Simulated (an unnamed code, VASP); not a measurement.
One calculation of Ga2PN, two programs

File INCAR:

```
  PREC = Accurate
  ENCUT = 600
  EDIFF = 1E-6
  ISMEAR = 0
  SIGMA = 0.1
  LREAL = False
  LASPH = True
  NELM = 120
  ALGO = Normal
  ISIF = 2
  LWAVE = False
  LCHARG = False
  GGA = PE
  NBANDS = 26
  GGA_COMPAT = False
```

File KPOINTS:

```
Automatic mesh
0
Gamma
  6 6 4
```

POSCAR

```
Ga2PN
1.0
    3.0641475067      0.0000000000      0.0000000000
   -1.4596727540      3.0197694283      0.0000000000
   -0.0905241625     -1.3068809928      5.9523563530
Ga P N
2 1 1
Direct
    0.4277311968      0.8436290946      0.7818909427
    0.2546707249      0.5841019647      0.2018107166
    0.6763536790      0.3034673993      0.5047813051
    0.9745777326      0.9354682082      0.0115170357
```

Input for the unnamed code:

```yaml
crystal:
  lattice:
    - [3.0641475067, 0.0, 0.0]
    - [-1.459672754, 3.0197694283, 0.0]
    - [-0.0905241625, -1.3068809928, 5.952356353]
  atoms:
    - { symbol: Ga, position: [0.4277311968, 0.8436290946, 0.7818909427] }
    - { symbol: Ga, position: [0.2546707249, 0.5841019647, 0.2018107166] }
    - { symbol: P, position: [0.676353679, 0.3034673993, 0.5047813051] }
    - { symbol: "N", position: [0.9745777326, 0.9354682082, 0.0115170357] }
basis:
  ecutwfc: 420
kpoints:
  mp_grid: { grid: [6, 6, 4] }
hamiltonian:
  xc: pbe
scf:
  occupations: { method: gaussian, width: 0.1 }
  lower_state_search: "off"
output:
  forces: true
  stress: true
  eigenvalues: true
```

Change from the starting cell: the structure that the rattled cell fell into.

Alike in both runs: task single point; functional PBE; k mesh 6 × 6 × 4; occupations gaussian, width 0.1 eV; no spin polarisation.

|  | VASP | unnamed code |
| --- | --- | --- |
| version | VASP 6.6.1 | unnamed code |
| potentials or method | VASP PAW PBE potentials, release 64 (Ga_d, P, N), cutoff 600 eV | scalar-relativistic, plane waves, PAW |
| valence electrons in the cell | 36 | 36 |

|  | VASP | unnamed code | unnamed code less VASP |
| --- | --- | --- | --- |
| gap on the k mesh at the Fermi level (eV) | none | none | - |
| pressure (GPa) | 0.9 | 0.8 | -0.10 |
| traceless stress, the component that is largest in VASP (GPa) | -1.20 | -1.23 | -0.027 |
| rms of the force components (eV/Å) | 0.076 | 0.072 | -0.0041 |

Atom by atom the forces differ by 0.011 eV/Å (rms over components). A gap of «none» marks a metal or a gap that the smearing closes. With one functional, cell and mesh, what is left measures potentials, basis and numerics.

The k mesh is coarse, so the values compare programs but aren't converged.

How long it took:

|  | unnamed code | VASP |
| --- | --- | --- |
| wall time | 11 s | not given |
| run on | 1 thread | 1 core |
| processor | Intel Xeon at 2.5 GHz (Skylake/Cascade Lake) | Intel Xeon 8259CL |
| launch command | `dft run input.yaml --threads 1 --pin off --max-ram 2560MiB --backend cpu --events-out ev --progress --plain --runs-dir out` | `mpirun -np 1 vasp_std > vasp.out` |

Each run was timed once on a host shared with other jobs, which can slow it. A time includes anything else that the run computed. The unnamed code was a development build. These times show the scale of the cost.
